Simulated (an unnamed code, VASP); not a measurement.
# Rh: VASP beside the unnamed code

File INCAR:

```
SYSTEM = Rh
PREC = Accurate ; ENCUT = 600
EDIFF = 1E-6 ; ISMEAR = 0
SIGMA = 0.1 ; LREAL = .False.
LASPH = .True. ; NELM = 60
ALGO = Normal ; ISIF = 3
LWAVE = .False. ; LCHARG = .False.
GGA = PE ; IBRION = 2
NSW = 90 ; EDIFFG = -0.04
```

KPOINTS

```
regular mesh
0
Gamma
  6 6 6
  0 0 0
```

Contents of POSCAR:

```
Rh
1.0
    3.6592353600      0.0000000000      0.0000000000
    0.0000000000      3.6592353600      0.0000000000
    0.0000000000      0.0000000000      3.6592353600
Rh
3
Direct
    0.5000000000      0.0000000000      0.0000000000
    0.0000000000      0.5000000000      0.0000000000
    0.0000000000      0.0000000000      0.5000000000
```

Input for the unnamed code:

```yaml
crystal:
  lattice:
    - [3.65923536, 0.0, 0.0]
    - [0.0, 3.65923536, 0.0]
    - [0.0, 0.0, 3.65923536]
  atoms:
    - { symbol: Rh, position: [0.5, 0.0, 0.0] }
    - { symbol: Rh, position: [0.0, 0.5, 0.0] }
    - { symbol: Rh, position: [0.0, 0.0, 0.5] }
basis:
  ecutwfc: 420
kpoints:
  mp_grid: { grid: [6, 6, 6] }
hamiltonian:
  xc: pbe
scf:
  occupations: { method: gaussian, width: 0.1 }
  lower_state_search: "off"
output:
  forces: true
  stress: true
  eigenvalues: true
relax:
  adjacent_minimum: "off"
  f_tol: 0.04
  max_steps: 70
  cell: { stress_tol: 0.4 }
```

Alike in both runs: task relaxation of cell and atoms; functional PBE; k mesh 6 × 6 × 6; occupations gaussian, width 0.1 eV; no spin polarisation.

|  | VASP | unnamed code |
| --- | --- | --- |
| version | VASP 6.6.1 | unnamed code |
| potentials or method | VASP PAW PBE potentials, release 64 (Rh_pv) | scalar-relativistic, plane waves, PAW |
| plane-wave cutoff (eV) | 600 | 420 |
| valence electrons in the cell | 45 | 51 |

```csv
,VASP,unnamed code,unnamed code less VASP
"gap on the k mesh at the Fermi level, each at its own relaxed structure (eV)",none,none,-
relaxed volume (Å³/atom),16.73,16.75,+0.013
relaxed length of the cell vector where the two differ most in proportion (Å),3.689,3.690,+0.0010
```

A gap of «none» marks a metal or a gap that the smearing closes. VASP's potentials hold 45 valence electrons a cell and the unnamed code's 51, so a difference there can come from the potentials and not from the codes.

Run times:

|  | VASP | unnamed code |
| --- | --- | --- |
| wall time | not given | 7 s |
| run on | 1 core | 1 thread |
| processor | Intel Xeon 6975P-C (Granite Rapids) | Intel Xeon at 2.7 GHz |
| launch command | `mpirun -np 1 vasp_std > vasp.out` | `dft run input.yaml --threads 1 --pin off --max-ram 2560MiB --backend cpu --events-out ev --progress --plain --runs-dir out` |

Each run was timed once on a host shared with other jobs, which can slow it. The unnamed code's time covers its whole relaxation, of 4 steps. The unnamed code was a development build. These times show the scale of the cost.
